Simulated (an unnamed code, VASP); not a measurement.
# LuAlN2: VASP beside the unnamed code

```
Al N Lu
1.0
     3.17091    0.00000    0.00000
     0.00000    3.17091    0.00000
     0.00000    0.00000    4.47829
Al N Lu
1 2 1
Direct
  0.00000 0.00000 0.00000
  0.00000 0.00000 0.50000
  0.50000 0.50000 0.00000
  0.50000 0.50000 0.50000
```

Alike in both runs: task single point; functional r2SCAN; k mesh 6 × 6 × 6; no spin polarisation.

|  | VASP | unnamed code |
| --- | --- | --- |
| version | VASP 6.6.1 | unnamed code |
| potentials or method | VASP PAW PBE potentials, release 64 (Al, N, Lu) | plane waves, PAW |
| plane-wave cutoff (eV) | 520 | 500 |
| occupations | gaussian, width 0.01 eV | fixed |
| valence electrons in the cell | 38 | 38 |

|  | VASP | unnamed code | unnamed code less VASP |
| --- | --- | --- | --- |
| gap on the k mesh at the Fermi level (eV) | 0.97 | 0.95 | -0.023 |
| pressure (GPa) | 1.2 | 0.1 | -1.18 |

VASP's potentials were made for PBE, not for r2SCAN.

Neither program's run includes spin-orbit coupling.

How long it took:

- unnamed code: 4.7 s of wall time on 2 threads of an Arm Neoverse V1, started by `dft run input.yaml --threads 2 --pin off --max-ram 2764MiB --backend cpu --events-out ev --progress --plain --runs-dir out`.

Each time is that of a single run on a host shared with other jobs, which can slow it. A time includes anything else that the run computed. The unnamed code was a development build.
